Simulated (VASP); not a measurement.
Wanted: the native input for a VASP 6.6.1 run.

| Property | Result |
| --- | --- |
| Task | single point |
| Functional | PBEsol-based screened hybrid with 25 % exact exchange |
| Potentials or basis | VASP PAW PBE potentials, release 64 (Ni, Al) |
| Cutoff | 520 eV |
| k mesh | 4 × 4 × 4 |
| Occupations | fermi-dirac, width 0.05 eV |
| Spin | collinear spin, ferromagnetic start |
| Starting moments | [1.0, 1.0, 1.0, 0.0] μB |
| Dipole correction | no |
| Grid for exact exchange (PRECFOCK) | Normal |
| Share of exact exchange | 0.25 |
| Further INCAR settings | ALGO = Normal; EDIFF = 1e-06; NBANDS = 28 |
| Screening parameter | 0.207 1/Å |

Crystal: AlNi3.

```
Ni Al
1.0
     3.52305    0.00000    0.00000
     0.00000    3.52305    0.00000
     0.00000    0.00000    3.52305
Ni Al
3 1
Direct
  0.50000 0.50000 0.00000
  0.50000 0.00000 0.50000
  0.00000 0.50000 0.50000
  0.00000 0.00000 0.00000
```

These files were run (other wordings do the same):

POSCAR

```
AlNi3
1.0
    3.5230547267      0.0000000000      0.0000000000
    0.0000000000      3.5230547267      0.0000000000
    0.0000000000      0.0000000000      3.5230547267
Ni Al
3 1
Direct
    0.5000000000      0.5000000000      0.0000000000
    0.5000000000      0.0000000000      0.5000000000
    0.0000000000      0.5000000000      0.5000000000
    0.0000000000      0.0000000000      0.0000000000
```

INCAR.step1

```
SYSTEM = AlNi3
ALGO = Normal
EDIFF = 1E-5
ENCUT = 520
GGA = PE
ISIF = 2
ISMEAR = -1
ISPIN = 2
KPAR = 4
LASPH = .TRUE.
LCHARG = .FALSE.
LMAXMIX = 4
LORBIT = 11
LREAL = .FALSE.
LWAVE = .TRUE.
MAGMOM = 1 1 1 0
NBANDS = 28
NELM = 150
PREC = Accurate
SIGMA = 0.05
```

INCAR.step2

```
SYSTEM = AlNi3
AEXX = 0.25
ALGO = Normal
EDIFF = 1E-6
ENCUT = 520
GGA = PS
HFSCREEN = 0.207
ISIF = 2
ISMEAR = -1
ISPIN = 2
ISTART = 1
KPAR = 4
LASPH = .TRUE.
LCHARG = .FALSE.
LHFCALC = .TRUE.
LMAXMIX = 4
LORBIT = 11
LREAL = .FALSE.
LWAVE = .FALSE.
MAGMOM = 1 1 1 0
NBANDS = 28
NELM = 150
PREC = Accurate
PRECFOCK = Normal
SIGMA = 0.05
```

KPOINTS

```
k-points
0
G
  4 4 4
  0 0 0
```

Potentials or basis: VASP PAW PBE potentials, release 64 (Ni, Al).

Command:

```console
$ cat potpaw_PBE.64/Ni/POTCAR potpaw_PBE.64/Al/POTCAR > POTCAR
$ cp INCAR.step1 INCAR
$ mpirun -np 4 vasp_std > vasp.out
$ cp INCAR.step2 INCAR
$ mpirun -np 4 vasp_std > vasp.out
```

It gave:

| Quantity | Value |
| --- | --- |
| Pressure | -5.8 GPa |
| Net moment | 0.00 μB per cell |
| Valence electrons inside the program's atomic spheres | Ni 9.54; Al 0.87 |

Caveat: the k points lie up to 0.45 Å⁻¹ apart; the moments typed at the start vanished in this run; the PAW data sets were made with another functional, which shifts forces and pressure a little.

Wall time 23 min on 4 MPI ranks on Intel(R) Xeon(R) Platinum 8375C CPU @ 2.90GHz (Ice Lake), on a shared host, peak memory 0.3 GiB a rank.
